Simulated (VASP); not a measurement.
A run of VASP 6.6.1 is set up as follows.

INCAR

```
PREC     = Accurate       # precision mode
ENCUT    = 500            # plane-wave cutoff, eV
EDIFF    = 1E-6           # SCF threshold, eV
ISMEAR   = 0              # smearing method
SIGMA    = 0.1            # smearing width, eV
LREAL    = F              # projectors in reciprocal space
LASPH    = T              # aspherical terms in the spheres
NELM     = 200            # most SCF steps
ALGO     = Normal         # electronic algorithm
ISIF     = 2              # what is computed and relaxed
LWAVE    = F              # write WAVECAR
LCHARG   = F              # write CHGCAR
ISPIN    = 2              # spin polarisation
MAGMOM   = 0 1 1 1        # initial moments
LORBIT   = 11             # projections on sites
LMAXMIX  = 4              # l up to which the mixer works
GGA      = PE             # functional
NBANDS   = 30             # bands
GGA_COMPAT= F
```

Contents of KPOINTS:

```
Automatic mesh
0
Gamma
  4 4 4
```

File POSCAR:

```
RbIr3
1.0
   -2.7006481663      2.7006481663      2.7006481663
    2.7006481663     -2.7006481663      2.7006481663
    2.7006481663      2.7006481663     -2.7006481663
Rb Ir
1 3
Direct
    0.0000000000      0.0000000000      0.0000000000
    0.0000000000      0.5000000000      0.5000000000
    0.5000000000      0.0000000000      0.5000000000
    0.5000000000      0.5000000000      0.0000000000
```

Potentials or basis: VASP PAW PBE potentials, release 64 (Rb_sv, Ir).

Launch:

```sh
$ cat potpaw_PBE.64/Rb_sv/POTCAR potpaw_PBE.64/Ir/POTCAR > POTCAR
$ mpirun -np 1 vasp_std > vasp.out
```

Estimate the band gap on the k mesh.

zero (filled and empty bands overlap).

Predict the pressure.

0.6 GPa.

Estimate the net moment.

0.00 μB per cell.

Caveat: the k points lie up to 0.41 Å⁻¹ apart, too coarse for converged energies and pressures of a metal; spin-orbit coupling is left out, which moves the levels of the heavy elements.

Run time: the PBE single point behind this (4 atoms in its input) needed 1.9 min of wall time on one MPI rank of Intel Xeon 8481C. The host was shared with other jobs, which can slow a run.
